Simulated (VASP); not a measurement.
# Ni3O2 (R-3m) in VASP: electric field gradients with PBEsol

Aim: the electric field gradients of Ni3O2 with PBEsol.

All numbers are computed with VASP 6.6.1; they aren't measurements. Logs are shortened: lines on timing, memory, paths and dates and some standing lists are left out, and cuts for length are marked.

### Step 1. The cell of the first run

It takes space group R-3m (No. 166, trigonal). Conventional cell: a = 5.710 Å, b = 5.710 Å, c = 5.759 Å, α = 90.00°, β = 90.00°, γ = 120.00°. Ni (site symmetry 2/m) has 2 O at 1.77 Å within 2.3 Å. O (site symmetry 3m) has 3 Ni at 1.77 Å within 2.3 Å.

### Step 2. Electric field gradients, PBEsol

INCAR reads:

```
PREC = Accurate
ENCUT = 520
EDIFF = 1E-8
ISMEAR = -1
SIGMA = 0.15
LREAL = False
LASPH = True
NELM = 60
ALGO = Normal
ISIF = 2
LWAVE = False
LCHARG = False
GGA = PS
LEFG = True
NBANDS = 29
```

KPOINTS reads:

```
Automatic mesh
0
Gamma
  12 12 12
```

POSCAR reads:

```
Ni3O2
1.0
    2.8548497698      1.6482482830      1.9196006780
   -2.8548497698      1.6482482830      1.9196006780
    0.0000000000     -3.2964965662      1.9196006779
Ni O
3 2
Direct
    0.5000000000     -0.0000014191      1.0000014191
    1.0000014191      0.5000000000     -0.0000014191
   -0.0000014191      1.0000014191      0.5000000000
    0.2771997102      0.2771997102      0.2771997102
    0.7228002898      0.7228002898      0.7228002898
```

Potentials or basis: VASP PAW PBE potentials, release 64 (Ni, O).

The run is started by

```bash
cat potpaw_PBE.64/Ni/POTCAR potpaw_PBE.64/O/POTCAR > POTCAR
mpirun -np 1 vasp_std > vasp.out
```

OUTCAR:

```text
PREC = Accurate
   ENCUT = 520
   EDIFF = 1E-8
   ISMEAR = -1
   LREAL = False
   LASPH = True
   NELM = 60
   ISIF = 2
   GGA = PS

 ion  position               nearest neighbor table
   1  0.500  1.000  0.000-   4 1.77   5 1.77   2 2.53   3 2.53   2 2.53   3 2.53   3 2.85   3 2.85
                             2 2.85   2 2.85
   2  0.000  0.500  1.000-   4 1.77   5 1.77   1 2.53   3 2.53   1 2.53   3 2.53   3 2.85   3 2.85
                             1 2.85   1 2.85
   3  1.000  0.000  0.500-   4 1.77   5 1.77   1 2.53   2 2.53   1 2.53   2 2.53   2 2.85   1 2.85
                             1 2.85   2 2.85
   4  0.277  0.277  0.277-   3 1.77   2 1.77   1 1.77
   5  0.723  0.723  0.723-   3 1.77   2 1.77   1 1.77

  LATTYP: Found a trigonal (rhomboedric) cell.
 ALAT       =     3.8146764441
 COS(alpha) =    -0.1201626799

  Lattice vectors:

 A1 = (   2.8548497698,   1.6482482830,   1.9196006780)
 A2 = (  -2.8548497698,   1.6482482830,   1.9196006780)
 A3 = (   0.0000000000,  -3.2964965662,   1.9196006779)

Analysis of symmetry for initial positions (statically):
=====================================================================
 Subroutine PRICEL returns:
 Original cell was already a primitive cell.

 Routine SETGRP: Setting up the symmetry group for a
 trigonal (rhombohedral) supercell.

 Subroutine GETGRP returns: Found 12 space group operations
 (whereof 12 operations were pure point group operations)
 out of a pool of 12 trial point group operations.

The static configuration has the point symmetry D_3d.

Analysis of symmetry for dynamics (positions and initial velocities):
=====================================================================
 Subroutine PRICEL returns:
 Original cell was already a primitive cell.

 Routine SETGRP: Setting up the symmetry group for a
 trigonal (rhombohedral) supercell.

 Subroutine GETGRP returns: Found 12 space group operations
 (whereof 12 operations were pure point group operations)
 out of a pool of 12 trial point group operations.

The dynamic configuration has the point symmetry D_3d.

 Subroutine INISYM returns: Found 12 space group operations
 (whereof 12 operations are pure point group operations),
[... 149 lines left out ...]
 E-fermi :   6.0465     XC(G=0): -12.0677

 val. band max:        6.0444657385   @ k =  -0.3333   0.4167   0.0833
 cond. band min:       6.0495185823   @ k =  -0.2500  -0.4167   0.1667
 fundamental gap:      0.0050528438
 Fermi energy:         6.0465281388

 k-point     1 :       0.0000    0.0000    0.0000
  band No.  band energies     occupation
      1     -14.0618      2.00000
      2     -12.6565      2.00000
      3      -1.1339      2.00000
      4      -1.1339      2.00000
      5      -0.6719      2.00000
      6       1.2699      2.00000
[... 757 lines left out ...]
     28      16.2110      0.00000
     29      17.6589      0.00000

 [... further k-points ...]

------------------------ aborting loop because EDIFF is reached ----------------------------------------

  FORCE on cell =-STRESS in cart. coord.  units (eV):
  Direction    XX          YY          ZZ          XY          YZ          ZX
  --------------------------------------------------------------------------------------
  -------------------------------------------------------------------------------------
  Total        0.2798205      0.2798205      0.0338176      0.0000000      0.0000000      0.0000000
  in kB        8.2722188      8.2722188      0.9997355      0.0000000      0.0000000      0.0000000
  external PRESSURE =       5.8480577 kB  Pullay stress =       0.0000000 kB

 VOLUME and BASIS-vectors are now :
 -----------------------------------------------------------------------------
  energy-cutoff  :      520.00
  volume of cell :       54.20
      direct lattice vectors                 reciprocal lattice vectors
     2.854849770  1.648248283  1.919600678     0.175140564  0.101117452  0.173647226
    -2.854849770  1.648248283  1.919600678    -0.175140564  0.101117452  0.173647226
     0.000000000 -3.296496566  1.919600678     0.000000000 -0.202234904  0.173647226

 POSITION                                       TOTAL-FORCE (eV/Angst)
 -----------------------------------------------------------------------------------
     -1.42742      2.47237      2.87940         0.000000     -0.000000      0.000000
     -1.42742     -2.47237      2.87940        -0.000000     -0.000000      0.000000
      2.85484     -0.00000      2.87940         0.000000     -0.000000     -0.000000
      0.00000     -0.00000      1.59634         0.000000     -0.000000      0.049698
      0.00000     -0.00000      4.16246         0.000000      0.000000     -0.049698
 -----------------------------------------------------------------------------------
    total drift:                                0.000000     -0.000000      0.000000

  FREE ENERGIE OF THE ION-ELECTRON SYSTEM (eV)
  ---------------------------------------------------
  free  energy   TOTEN  =       -31.2252071131 eV

  energy  without entropy=      -30.8791316047  energy(sigma->0) =      -31.05216936

 Electric field gradients (V/A^2)
---------------------------------------------------------------------
 ion       V_xx      V_yy      V_zz      V_xy      V_xz      V_yz
---------------------------------------------------------------------
   1       4.860   -11.296     6.436    13.992     3.001     1.733
   2       4.860   -11.296     6.436   -13.992    -3.001     1.733
   3     -19.375    12.939     6.436     0.000     0.000    -3.466
   4      13.052    13.052   -26.105     0.000    -0.000     0.000
   5      13.052    13.052   -26.105    -0.000    -0.000     0.000
---------------------------------------------------------------------

 Electric field gradients after diagonalization (V/A^2)
 (convention: |V_zz| > |V_xx| > |V_yy|)
----------------------------------------------------------------------
 ion       V_xx      V_yy      V_zz     asymmetry (V_yy - V_xx)/ V_zz
----------------------------------------------------------------------
   1      14.439     4.935   -19.375       0.491
   2      14.439     4.935   -19.375       0.491
   3      14.439     4.935   -19.375       0.491
   4      13.052    13.052   -26.105       0.000
   5      13.052    13.052   -26.105       0.000
----------------------------------------------------------------------

           NMR quadrupolar parameters

 Cq : quadrupolar parameter    Cq=e*Q*V_zz/h
 eta: asymmetry parameters     (V_yy - V_xx)/ V_zz
 Q  : nuclear electric quadrupole moment in mb (millibarn)
----------------------------------------------------------------------
 ion       Cq(MHz)       eta       Q (mb)
----------------------------------------------------------------------
   1      -0.047       0.491       1.000
   2      -0.047       0.491       1.000
   3      -0.047       0.491       1.000
   4      -0.063       0.000       1.000
   5      -0.063       0.000       1.000
----------------------------------------------------------------------
```

OSZICAR:

```text
N       E                     dE             d eps       ncg     rms          rms(c)
DAV:   1     0.358069754434E+03    0.35807E+03   -0.20121E+04 11018   0.192E+03
DAV:   2     0.820466987760E+01   -0.34987E+03   -0.32695E+03 11302   0.397E+02
DAV:   3    -0.368940442397E+02   -0.45099E+02   -0.43462E+02 11965   0.161E+02
DAV:   4    -0.383159155847E+02   -0.14219E+01   -0.14159E+01 11787   0.300E+01
DAV:   5    -0.383412938016E+02   -0.25378E-01   -0.25376E-01 12972   0.368E+00    0.279E+01
DAV:   6    -0.390594940319E+02   -0.71820E+00   -0.62664E+01 14594   0.132E+02    0.307E+01
DAV:   7    -0.311844347561E+02    0.78751E+01   -0.39754E+01 12336   0.102E+02    0.812E+00
DAV:   8    -0.312381519878E+02   -0.53717E-01   -0.33036E+00 12347   0.134E+01    0.247E+00
DAV:   9    -0.312274605234E+02    0.10691E-01   -0.22571E-01 15425   0.415E+00    0.798E-01
DAV:  10    -0.312259887040E+02    0.14718E-02   -0.21117E-02 11772   0.141E+00    0.622E-01
DAV:  11    -0.312257321493E+02    0.25655E-03   -0.91782E-03 13500   0.817E-01    0.268E-01
DAV:  12    -0.312253202043E+02    0.41195E-03   -0.14661E-03 14580   0.704E-01    0.100E-01
DAV:  13    -0.312252076584E+02    0.11255E-03   -0.35948E-04 15795   0.254E-01    0.280E-02
DAV:  14    -0.312252086771E+02   -0.10187E-05   -0.53057E-05 11660   0.731E-02    0.853E-03
DAV:  15    -0.312252073001E+02    0.13770E-05   -0.28949E-06 14696   0.165E-02    0.169E-03
DAV:  16    -0.312252071577E+02    0.14235E-06   -0.20297E-07 13655   0.437E-03    0.120E-03
DAV:  17    -0.312252071122E+02    0.45553E-07   -0.21654E-08  9925   0.211E-03    0.411E-04
DAV:  18    -0.312252071131E+02   -0.86220E-09   -0.83338E-09  6087   0.120E-03
   1 F= -.31225207E+02 E0= -.31052169E+02  d E =-.346076E+00
```

stdout:

```text
POSCAR found type information on POSCAR NiO
 POSCAR found :  2 types and       5 ions
 scaLAPACK will be used
 -----------------------------------------------------------------------------
|                                                                             |
|                                                                             |
|     You enforced a specific xc type in the INCAR file but a different       |
|     I HOPE YOU KNOW WHAT YOU ARE DOING!                                     |
|                                                                             |
 -----------------------------------------------------------------------------

 LDA part: xc-table for (Slater+PW92), standard interpolation
 POSCAR, INCAR and KPOINTS ok, starting setup
 FFT: planning ... GRIDC
 FFT: planning ... GRID_SOFT
 FFT: planning ... GRID
 WAVECAR not read
 entering main loop
ion   1
     0.0000452   -22.2696202     6.9711428     5.1777315    12.0743736   -12.8573712
     0.0000622   -22.2696199     6.9711427     5.1777314    12.0743734   -12.8573711
     0.0000857   -22.2696195     6.9711426     5.1777313    12.0743732   -12.8573708
     0.0001180   -22.2696186     6.9711423     5.1777311    12.0743727   -12.8573703
[... 19 lines left out ...]
ion   4

ion   5
```

Run time: 8.1 min. Hardware: 1 thread of AMD EPYC 7R13, shared host; peak memory 0.31 GiB.

Results:

- Free energy: -31.2252 eV
- Pressure: 0.6 GPa
- Largest force: 0.050 eV/Å
- Band gap on the k mesh: zero (band 21 reaches 6.82 eV, above the bottom of band 22 at 5.93 eV)

Forces on the atoms (eV/Å):
```
Ni   0.000  0.000  0.000
Ni   0.000  0.000  0.000
Ni   0.000  0.000  0.000
O    0.000  0.000  0.050
O    0.000  0.000 -0.050
```

Electric field gradients, principal values (V/Å²):
| atom | least | middle | greatest (by size) |
| --- | --- | --- | --- |
| 1 Ni | 4.935 | 14.439 | -19.375 |
| 2 Ni | 4.935 | 14.439 | -19.375 |
| 3 Ni | 4.935 | 14.439 | -19.375 |
| 4 O | 13.052 | 13.052 | -26.105 |
| 5 O | 13.052 | 13.052 | -26.105 |

Caveat: without QUAD_EFG the Cq values of the log hold for a quadrupole moment of 1 mb, not for the nuclei; the PAW data sets were made with another functional, which shifts forces and pressure a little; the run has no spin polarisation.
